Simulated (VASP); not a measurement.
# Ta4H3 (P-42m) in VASP: single point with PBE

Aim: the single point of Ta4H3 with PBE.

Everything below comes from runs of VASP 6.6.1. Logs are shortened: lines on timing, memory, paths and dates and some standing lists are left out, and cuts for length are marked.

**1. The cell of the first run**

The structure is tetragonal, space group P-42m (No. 111). The conventional cell has a = 4.827 Å, b = 4.827 Å, c = 3.474 Å, α = 90.00°, β = 90.00°, γ = 90.00°. Ta (site symmetry m) has 3 H at 1.92 to 1.95 Å within 2.5 Å. Within 2.5 Å of H (site symmetry 222) lie 4 Ta at 1.92 Å. H (site symmetry -42m) has 4 Ta at 1.95 Å within 2.6 Å.

**2. Single point, PBE (atoms taken out)**

File INCAR:

```
SYSTEM = Ta4H3
PREC = Accurate
ENCUT = 500
EDIFF = 1E-6
ISMEAR = 0
SIGMA = 0.1
LREAL = .FALSE.
LASPH = .TRUE.
NELM = 120
ALGO = Normal
ISIF = 2
LWAVE = .FALSE.
LCHARG = .FALSE.
GGA = PE
NBANDS = 32
GGA_COMPAT = .FALSE.
```

File KPOINTS:

```
Automatic mesh
0
G
  4 4 6
  0 0 0
```

File POSCAR:

```
Ta4H3
1.0
    4.8268663480      0.0000000000      0.0000000000
    0.0000000000      4.8268663480      0.0000000000
    0.0000000000      0.0000000000      3.4736564808
Ta H
4 3
Direct
    0.7562472474      0.7562472474      0.2464778730
    0.2437527526      0.2437527526      0.2464778730
    0.7562472474      0.2437527526      0.7535221270
    0.2437527526      0.7562472474      0.7535221270
    0.5000000000      0.0000000000      0.5000000000
    0.0000000000      0.5000000000      0.5000000000
    0.5000000000      0.5000000000      0.0000000000
```

Potentials or basis: VASP PAW PBE potentials, release 64 (Ta_pv, H).

On the command line:

```bash
$ cat potpaw_PBE.64/Ta_pv/POTCAR potpaw_PBE.64/H/POTCAR > POTCAR
$ mpirun -np 1 vasp_std > vasp.out
```

OUTCAR:

```text
SYSTEM = Ta4H3
   PREC = Accurate
   ENCUT = 500
   EDIFF = 1E-6
   ISMEAR = 0
   LREAL = .FALSE.
   LASPH = .TRUE.
   NELM = 120
   ISIF = 2
   GGA = PE

 ion  position               nearest neighbor table
   1  0.756  0.756  0.246-   5 1.92   6 1.92   7 1.95   4 2.91   3 2.91   4 2.94   3 2.94   3 3.01
                             4 3.01   4 3.04   3 3.04   2 3.33   2 3.41   2 3.41   2 3.50
   2  0.244  0.244  0.246-   5 1.92   6 1.92   7 1.95   4 2.91   3 2.91   4 2.94   3 2.94   4 3.01
                             3 3.01   3 3.04   4 3.04   1 3.33   1 3.41   1 3.41   1 3.50
   3  0.756  0.244  0.754-   5 1.92   6 1.92   7 1.95   2 2.91   1 2.91   1 2.94   2 2.94   1 3.01
                             2 3.01   1 3.04   2 3.04   4 3.33   4 3.41   4 3.41   4 3.50
   4  0.244  0.756  0.754-   5 1.92   6 1.92   7 1.95   2 2.91   1 2.91   1 2.94   2 2.94   1 3.01
                             2 3.01   1 3.04   2 3.04   3 3.33   3 3.41   3 3.41   3 3.50
   5  0.500  0.000  0.500-   1 1.92   2 1.92   3 1.92   4 1.92
   6  0.000  0.500  0.500-   1 1.92   2 1.92   3 1.92   4 1.92
   7  0.500  0.500  0.000-   1 1.95   2 1.95   3 1.95   4 1.95

  LATTYP: Found a simple tetragonal cell.
 ALAT       =     4.8268663480
 C/A-ratio  =     0.7196504379

  Lattice vectors:

 A1 = (   4.8268663480,   0.0000000000,   0.0000000000)
 A2 = (   0.0000000000,   4.8268663480,   0.0000000000)
 A3 = (   0.0000000000,   0.0000000000,   3.4736564808)

Analysis of symmetry for initial positions (statically):
=====================================================================
 Subroutine PRICEL returns:
 Original cell was already a primitive cell.

 Routine SETGRP: Setting up the symmetry group for a
 simple tetragonal supercell.

 Subroutine GETGRP returns: Found  8 space group operations
 (whereof  8 operations were pure point group operations)
 out of a pool of 16 trial point group operations.

The static configuration has the point symmetry D_2d.

Analysis of symmetry for dynamics (positions and initial velocities):
=====================================================================
 Subroutine PRICEL returns:
 Original cell was already a primitive cell.

 Routine SETGRP: Setting up the symmetry group for a
 simple tetragonal supercell.

 Subroutine GETGRP returns: Found  8 space group operations
 (whereof  8 operations were pure point group operations)
 out of a pool of 16 trial point group operations.

The dynamic configuration has the point symmetry D_2d.

 Subroutine INISYM returns: Found  8 space group operations
 (whereof  8 operations are pure point group operations),
 and found     1 'primitive' translations

----------------------------------------------------------------------------------------

                                     Primitive cell

  volume of cell :      80.9315

  direct lattice vectors                    reciprocal lattice vectors
     4.826866348  0.000000000  0.000000000     0.207173750  0.000000000  0.000000000
     0.000000000  4.826866348  0.000000000     0.000000000  0.207173750  0.000000000
     0.000000000  0.000000000  3.473656481     0.000000000  0.000000000  0.287881086

  length of vectors
     4.826866348  4.826866348  3.473656481     0.207173750  0.207173750  0.287881086

  position of ions in fractional coordinates (direct lattice)
     0.756247247  0.756247247  0.246477873
     0.243752753  0.243752753  0.246477873
     0.756247247  0.243752753  0.753522127
     0.243752753  0.756247247  0.753522127
     0.500000000  0.000000000  0.500000000
     0.000000000  0.500000000  0.500000000
     0.500000000  0.500000000  0.000000000

  ion indices of the primitive-cell ions
   primitive index   ion index
                 1           1
                 2           2
                 3           3
                 4           4
                 5           5
                 6           6
                 7           7

----------------------------------------------------------------------------------------

 KPOINTS: Automatic mesh

Automatic generation of k-mesh.
 Grid dimensions read from file:
 generate k-points for:    4    4    6

 Generating k-lattice:

  Cartesian coordinates                     Fractional coordinates (reciprocal lattice)
     0.051793437  0.000000000  0.000000000     0.250000000  0.000000000  0.000000000
     0.000000000  0.051793437  0.000000000     0.000000000  0.250000000  0.000000000
     0.000000000  0.000000000  0.047980181     0.000000000  0.000000000  0.166666667

  Length of vectors
     0.051793437  0.051793437  0.047980181

  Shift w.r.t. Gamma in fractional coordinates (k-lattice)
     0.000000000  0.000000000  0.000000000

 Subroutine IBZKPT returns following result:
 ===========================================

 Found     24 irreducible k-points:

 Following reciprocal coordinates:
            Coordinates               Weight
  0.000000  0.000000  0.000000      1.000000
  0.250000  0.000000  0.000000      4.000000
  0.500000  0.000000  0.000000      2.000000
  0.250000  0.250000  0.000000      4.000000
  0.500000  0.250000  0.000000      4.000000
  0.500000  0.500000  0.000000      1.000000
[... 16 lines left out ...]
  0.500000  0.250000  0.500000      4.000000
  0.500000  0.500000  0.500000      1.000000
   k-points           NKPTS =     24   k-points in BZ     NKDIM =     24   number of bands    NBANDS=     32
   number of dos      NEDOS =    301   number of ions     NIONS =      7
   total plane-waves  NPLWV =  36288
   dimension x,y,z NGX =    36 NGY =   36 NGZ =   28
   dimension x,y,z NGXF=    72 NGYF=   72 NGZF=   56
   ions per type =               4   3
   NGX,Y,Z   is equivalent  to a cutoff of  12.40, 12.40, 13.40 a.u.
   NGXF,Y,Z  is equivalent  to a cutoff of  24.80, 24.80, 26.80 a.u.
 SYSTEM =  Ta4H3
   PREC   = accura    normal or accurate (medium, high low for compatibility)
   ISTART =      0    job   : 0-new  1-cont  2-samecut
   ICHARG =      2    charge: 1-file 2-atom 10-const
   ISPIN  =      1    spin polarized calculation?
   LNONCOLLINEAR =      F non collinear calculations
   LSORBIT =      F    spin-orbit coupling
   LASPH  =      T    aspherical Exc in radial PAW
   ENCUT  =  500.0 eV  36.75 Ry    6.06 a.u.   8.80  8.80  6.33*2*pi/ulx,y,z
   NELM   =    120;   NELMIN=  2; NELMDL= -5     # of ELM steps
   EDIFF  = 0.1E-05   stopping-criterion for ELM
   LREAL  =      F    real-space projection
   EDIFFG = 0.1E-04   stopping-criterion for IOM
   NSW    =      0    number of steps for IOM
   IBRION =     -1    ionic relax: 0-MD 1-quasi-New 2-CG
   NFREE  =      0    steps in history (QN), initial steepest desc. (CG)
   ISIF   =      2    stress and relaxation
   ISYM   =      2    0-nonsym 1-usesym 2-fastsym
   POTIM  = 0.5000    time-step for ionic-motion
   TEBEG  =    0.0;   TEEND  =   0.0 temperature during run
   PSTRESS=    0.0 pullay stress
   NELECT =      47.0000    total number of electrons
   NUPDOWN=      -1.0000    fix difference up-down
   EMIN   =  10.00;   EMAX   =-10.00  energy-range for DOS
   EFERMI =   0.00;   METHOD = LEGACY
   ISMEAR =     0;   SIGMA  =   0.10  broadening in eV -4-tet -1-fermi 0-gaus
   EFERMI_NEDOS =   21; number of points for ismear=-14 and -15
   IALGO  =     38    algorithm
   IMIX   =      4    mixing-type and parameters
     AMIX     =   0.40;   BMIX     =  1.00
     AMIX_MAG =   1.60;   BMIX_MAG =  1.00
  volume/ion in A,a.u.               =      11.56        78.02
  Fermi-wavevector in a.u.,A,eV,Ry     =   1.365846  2.581074 25.382138  1.865535
  Thomas-Fermi vector in A             =   2.492038
   LORBIT       =      0    0 simple, 1 ext, 2 COOP (PROOUT), +10 PAW based schemes
   GGA     = PE    functional components
   LHFCALC =     F    Hartree Fock is set to
   AEXX    =    0.0000 exact exchange contribution
   IVDW    =     0    specifies the selected vdW correction
   LEPSILON=     F    determine dielectric tensor
   LRPA    =     F    only Hartree local field effects (RPA)
 non-spin polarized calculation
 Gauss-broadening in eV      SIGMA  =   0.10
  energy-cutoff  :      500.00
  volume of cell :       80.93
 maximum number of plane-waves:      2092
 NGX is ok and might be reduce to    36

 number of electron      47.0000000 magnetization

 Free energy of the ion-electron system (eV)
  ---------------------------------------------------
  ext. energy  EPLUGINS =         0.00000000
  ---------------------------------------------------
  free energy    TOTEN  =       -58.57151392 eV

  energy without entropy =      -58.56287781  energy(sigma->0) =      -58.56719587

 E-fermi :   5.4914     XC(G=0): -12.3957

 val. band max:        5.4694728313   @ k =   0.0000   0.0000   0.3333
 cond. band min:       5.5088535602   @ k =   0.5000   0.0000   0.0000
 fundamental gap:      0.0393807289
 Fermi energy:         5.4914078631

 k-point     1 :       0.0000    0.0000    0.0000
  band No.  band energies     occupation
      1     -29.2581      2.00000
      2     -29.1303      2.00000
      3     -28.9077      2.00000
      4     -28.9041      2.00000
      5     -28.9041      2.00000
      6     -28.5711      2.00000
[... 24 lines left out ...]
     31       9.6447      0.00000
     32      10.8827      0.00000

 k-point     2 :       0.2500    0.0000    0.0000
  band No.  band energies     occupation
      1     -29.1866      2.00000
      2     -29.0428      2.00000
      3     -28.9505      2.00000
      4     -28.8581      2.00000
      5     -28.8274      2.00000
      6     -28.6227      2.00000
[... 24 lines left out ...]
     31       8.9373      0.00000
     32      10.0077      0.00000

 k-point     3 :       0.5000    0.0000    0.0000
  band No.  band energies     occupation
      1     -29.0719      2.00000
      2     -29.0496      2.00000
      3     -28.8115      2.00000
      4     -28.7568      2.00000
      5     -28.7546      2.00000
      6     -28.6845      2.00000
[... 24 lines left out ...]
     31       8.3329      0.00000
     32       8.4609      0.00000

 k-point     4 :       0.2500    0.2500    0.0000
  band No.  band energies     occupation
      1     -29.1026      2.00000
      2     -28.9851      2.00000
      3     -28.9137      2.00000
      4     -28.8210      2.00000
      5     -28.8113      2.00000
      6     -28.5852      2.00000
[... 24 lines left out ...]
     31       9.1409      0.00000
     32       9.4694      0.00000

 k-point     5 :       0.5000    0.2500    0.0000
  band No.  band energies     occupation
      1     -28.9865      2.00000
      2     -28.9711      2.00000
      3     -28.7908      2.00000
      4     -28.7358      2.00000
      5     -28.7208      2.00000
      6     -28.6830      2.00000
[... 584 lines left out ...]
     31       9.1068      0.00000
     32       9.1232      0.00000

 k-point    22 :       0.2500    0.2500    0.5000
  band No.  band energies     occupation
      1     -29.0739      2.00000
      2     -29.0405      2.00000
      3     -29.0300      2.00000
      4     -28.9494      2.00000
      5     -28.7298      2.00000
      6     -28.6509      2.00000
[... 24 lines left out ...]
     31       9.3536      0.00000
     32       9.5256      0.00000

 k-point    23 :       0.5000    0.2500    0.5000
  band No.  band energies     occupation
      1     -29.1300      2.00000
      2     -29.1262      2.00000
      3     -29.1000      2.00000
      4     -29.0179      2.00000
      5     -28.6703      2.00000
      6     -28.6698      2.00000
[... 24 lines left out ...]
     31       9.3479      0.00000
     32       9.4058      0.00000

 k-point    24 :       0.5000    0.5000    0.5000
  band No.  band energies     occupation
      1     -29.1981      2.00000
      2     -29.1981      2.00000
      3     -29.1672      2.00000
      4     -29.0784      2.00000
      5     -28.6401      2.00000
      6     -28.6387      2.00000
[... 24 lines left out ...]
     31       9.2828      0.00000
     32       9.2828      0.00000

------------------------ aborting loop because EDIFF is reached ----------------------------------------

  FORCE on cell =-STRESS in cart. coord.  units (eV):
  Direction    XX          YY          ZZ          XY          YZ          ZX
  --------------------------------------------------------------------------------------
  -------------------------------------------------------------------------------------
  Total       -0.1091833     -0.1091833     -0.6568456      0.0000000     -0.0000000      0.0000000
  in kB       -2.1614703     -2.1614703    -13.0033867      0.0000000     -0.0000000      0.0000000
  external PRESSURE =      -5.7754425 kB  Pullay stress =       0.0000000 kB

 VOLUME and BASIS-vectors are now :
 -----------------------------------------------------------------------------
  energy-cutoff  :      500.00
  volume of cell :       80.93
      direct lattice vectors                 reciprocal lattice vectors
     4.826866348  0.000000000  0.000000000     0.207173750  0.000000000  0.000000000
     0.000000000  4.826866348  0.000000000     0.000000000  0.207173750  0.000000000
     0.000000000  0.000000000  3.473656481     0.000000000  0.000000000  0.287881086

 POSITION                                       TOTAL-FORCE (eV/Angst)
 -----------------------------------------------------------------------------------
      3.65030      3.65030      0.85618        -0.039464     -0.039464     -0.106833
      1.17656      1.17656      0.85618         0.039464      0.039464     -0.106833
      3.65030      1.17656      2.61748        -0.039464      0.039464      0.106833
      1.17656      3.65030      2.61748         0.039464     -0.039464      0.106833
      2.41343      0.00000      1.73683        -0.000000     -0.000000      0.000000
      0.00000      2.41343      1.73683        -0.000000      0.000000      0.000000
      2.41343      2.41343      0.00000        -0.000000     -0.000000      0.000000
 -----------------------------------------------------------------------------------
    total drift:                               -0.000000     -0.000000      0.000000

  FREE ENERGIE OF THE ION-ELECTRON SYSTEM (eV)
  ---------------------------------------------------
  free  energy   TOTEN  =       -58.5715139231 eV

  energy  without entropy=      -58.5628778080  energy(sigma->0) =      -58.56719587
```

Wall time 47 s (1 thread of Intel Xeon (Emerald Rapids), shared host); peak memory 0.21 GiB.

What came out:

* Free energy: -58.5715 eV
* Pressure: -0.6 GPa
* Largest force: 0.121 eV/Å
* Band gap on the k mesh: zero (an odd number of electrons rules out a gap without spin polarisation)

Forces on the atoms (eV/Å):
```
Ta  -0.039 -0.039 -0.107
Ta   0.039  0.039 -0.107
Ta  -0.039  0.039  0.107
Ta   0.039 -0.039  0.107
H    0.000  0.000  0.000
H    0.000  0.000  0.000
H    0.000  0.000  0.000
```

Stress tensor (GPa, compression positive):
```
-0.22  0.00  0.00
 0.00 -0.22  0.00
 0.00  0.00 -1.30
```

Caveat: the cell differs from its parent crystal (atoms taken out); spin-orbit coupling is left out, which moves the levels of the heavy elements; an odd number of electrons without spin polarisation forces a metal; a magnetic or distorted state may lie lower.

The gap in the log of VASP goes by the Fermi energy; the results here count the filled bands.